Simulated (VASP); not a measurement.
Set up this calculation in VASP 6.6.1, as the native input.

* Task: electric field gradients
* Functional: PBEsol
* Potentials or basis: VASP PAW PBE potentials, release 64 (Rb_sv, Br)
* Cutoff: 520 eV
* k mesh: 7 × 7 × 7
* Occupations: fermi-dirac, width 0.03 eV
* Spin: no spin polarisation
* Dipole correction: no
* Further INCAR settings: ALGO = Normal; EDIFF = 1e-08; NBANDS = 15

The structure of RbBr lies in POSCAR:

```
RbBr
1.0
   -0.0685500000      3.3932250000      3.3932250000
    3.3932250000     -0.0685500000      3.3932250000
    3.3932250000      3.3932250000     -0.0685500000
Rb Br
1 1
Direct
    0.0000000000      0.0000000000      0.0000000000
    0.5000000000      0.5000000000      0.5000000000
```

This cell differs from its parent crystal: equal xy, yz and zx shear strains of -2 %.

One way to write it, as run:

INCAR

```
SYSTEM = RbBr
ALGO     = Normal         ! electronic algorithm
EDIFF    = 1E-8           ! SCF threshold, eV
ENCUT    = 520            ! plane-wave cutoff, eV
GGA      = PS             ! functional
ISIF     = 2              ! what is computed and relaxed
ISMEAR   = -1             ! smearing method
LASPH    = .TRUE.         ! aspherical terms in the spheres
LCHARG   = .FALSE.        ! write CHGCAR
LEFG     = .TRUE.       
LREAL    = .FALSE.        ! projectors in reciprocal space
LWAVE    = .FALSE.        ! write WAVECAR
NBANDS   = 15             ! bands
NELM     = 100            ! most SCF steps
PREC     = Accurate       ! precision mode
SIGMA    = 0.03           ! smearing width, eV
```

KPOINTS

```
k-points
0
G
  7 7 7
  0 0 0
```

Potentials or basis: VASP PAW PBE potentials, release 64 (Rb_sv, Br).

Launch:

```sh
$ cat potpaw_PBE.64/Rb_sv/POTCAR potpaw_PBE.64/Br/POTCAR > POTCAR
$ mpirun -np 1 vasp_std > vasp.out
```

Results of the run:

| Property | Result |
| --- | --- |
| Pressure | 0.0 GPa |
| Band gap on the k mesh | 4.18 eV |
| Largest electric field gradient by atom | Rb +3.6; Br -4.7 V/Å² |

Caveat: the cell differs from its parent crystal (equal xy, yz and zx shear strains of -2 %); without QUAD_EFG the Cq values of the log hold for a quadrupole moment of 1 mb, not for the nuclei; the PAW data sets were made with another functional, which shifts forces and pressure a little.

It took 53 s on 1 thread of Intel(R) Xeon(R) Platinum 8259CL CPU @ 2.50GHz (Skylake/Cascade Lake), on a shared host, peak memory 0.23 GiB.
